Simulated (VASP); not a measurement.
Write the native input for VASP 6.6.1 that does the following.

```
Task                   : single point
Functional             : LDA
Potentials or basis    : VASP PAW LDA potentials, release 64 (Ga_d, N)
Cutoff                 : 520 eV
k mesh                 : 10 × 10 × 10
Occupations            : gaussian, width 0.01 eV
Spin                   : no spin polarisation
Dipole correction      : no
Further INCAR settings : ALGO = Normal; EDIFF = 1e-06; NBANDS = 16
```

The structure of GaN lies in POSCAR:

```
GaN
1.0
    0.0000000000      2.2127493705      2.2127493705
    2.2127493705      0.0000000000      2.2127493705
    2.2127493705      2.2127493705      0.0000000000
Ga N
1 1
Direct
    0.0000000000      0.0000000000      0.0000000000
    0.7500000000      0.7500000000      0.7500000000
```

One way to write it, as run:

INCAR

```
SYSTEM = GaN
PREC = Accurate
ENCUT = 520
EDIFF = 1E-6
ISMEAR = 0
SIGMA = 0.01
LREAL = .FALSE.
LASPH = .TRUE.
NELM = 60
ALGO = Normal
ISIF = 2
LWAVE = .FALSE.
LCHARG = .TRUE.
LELF = .TRUE.
LVHAR = .TRUE.
NBANDS = 16
```

KPOINTS

```
Automatic mesh
0
G
  10 10 10
  0 0 0
```

Potentials or basis: VASP PAW LDA potentials, release 64 (Ga_d, N).

The run is started by

```console
$ cat potpaw_LDA.64/Ga_d/POTCAR potpaw_LDA.64/N/POTCAR > POTCAR
$ mpirun -np 1 vasp_std > vasp.out
```

It gave:

| Item | Value |
| --- | --- |
| Pressure | 5.5 GPa |
| Band gap on the k mesh | 2.10 eV |

Caveat: the cell stands under pressure.

Wall time 11 s on 1 thread of Intel(R) Xeon(R) Platinum 8259CL CPU @ 2.50GHz (Skylake/Cascade Lake) (shared host), peak memory 0.13 GiB.
